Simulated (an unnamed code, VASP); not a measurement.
**Cu5Mo in VASP and in the unnamed code**

File INCAR:

```
PREC = Accurate
ENCUT = 600
EDIFF = 1E-6
ISMEAR = 0
SIGMA = 0.2
LREAL = F
LASPH = T
NELM = 80
ALGO = Normal
ISIF = 3
LWAVE = F
LCHARG = F
GGA = PE
IBRION = 2
NSW = 36
EDIFFG = -0.08
```

The input KPOINTS:

```
Automatic mesh
0
Gamma
  6 6 2
```

File POSCAR:

```
Cu5Mo
1.0
    2.9841480700      0.0000000000      0.0000000000
   -1.4920740400      2.5843480400      0.0000000000
    0.0000000000      0.0000000000     14.1543104200
Cu Mo
5 1
Direct
    0.6666666700      0.3333333300      0.8533704300
    0.0000000000      0.0000000000      0.6760535800
    0.6666666700      0.3333333300      0.5000000000
    0.0000000000      0.0000000000      0.3239464200
    0.6666666700      0.3333333300      0.1466295700
    0.0000000000      0.0000000000      0.0000000000
```

Input for the unnamed code:

```yaml
crystal:
  lattice:
    - [2.98414807, 0.0, 0.0]
    - [-1.49207404, 2.58434804, 0.0]
    - [0.0, 0.0, 14.15431042]
  atoms:
    - { symbol: Cu, position: [0.66666667, 0.33333333, 0.85337043] }
    - { symbol: Cu, position: [0.0, 0.0, 0.67605358] }
    - { symbol: Cu, position: [0.66666667, 0.33333333, 0.5] }
    - { symbol: Cu, position: [0.0, 0.0, 0.32394642] }
    - { symbol: Cu, position: [0.66666667, 0.33333333, 0.14662957] }
    - { symbol: Mo, position: [0.0, 0.0, 0.0] }
basis:
  ecutwfc: 420
kpoints:
  mp_grid: { grid: [6, 6, 2] }
hamiltonian:
  xc: pbe
scf:
  occupations: { method: gaussian, width: 0.2 }
  lower_state_search: "off"
output:
  forces: true
  stress: true
  eigenvalues: true
relax:
  adjacent_minimum: "off"
  f_tol: 0.08
  max_steps: 16
  cell: { stress_tol: 0.8 }
```

Change from the starting cell: species swapped into the Ca5Mg type (P-6m2, No. 187).

Alike in both runs: task relaxation of cell and atoms; functional PBE; k mesh 6 × 6 × 2; occupations gaussian, width 0.2 eV; no spin polarisation.

```csv
,VASP,unnamed code
version,VASP 6.6.1,unnamed code
potentials or method,"VASP PAW PBE potentials, release 64 (Cu, Mo_sv), cutoff 600 eV","scalar-relativistic, plane waves, PAW"
valence electrons in the cell,69,109
```

|  | VASP | unnamed code | unnamed code less VASP |
| --- | --- | --- | --- |
| gap on the k mesh at the Fermi level, each at its own relaxed structure (eV) | none | none | - |
| relaxed volume (Å³/atom) | 12.89 | 12.78 | -0.104 |
| relaxed cell length with the largest relative difference (Å) | 2.650 | 2.640 | -0.0093 |

A gap of «none» marks a metal or a gap that the smearing closes. VASP's potentials hold 69 valence electrons a cell and the unnamed code's 109, so a difference there can come from the potentials and not from the codes.

The k mesh is coarse, so the values compare programs but aren't converged. Noted on VASP's run: the volume moved by over 15 %.

How long it took:

|  | VASP | unnamed code |
| --- | --- | --- |
| wall time | not given | 46 s |
| run on | 1 core | 1 thread |
| processor | Intel Xeon 6975P-C (Granite Rapids) | Intel Xeon Platinum 8488C (Sapphire Rapids) |
| launch command | `mpirun -np 1 vasp_std > vasp.out` | `dft run input.yaml --threads 1 --pin off --max-ram 2560MiB --backend cpu --events-out ev --progress --plain --runs-dir out` |

Each run was timed once on a shared host, so it is rough. The unnamed code's time covers its whole relaxation, of 7 steps. The unnamed code was a development build. These times show the scale of the cost.
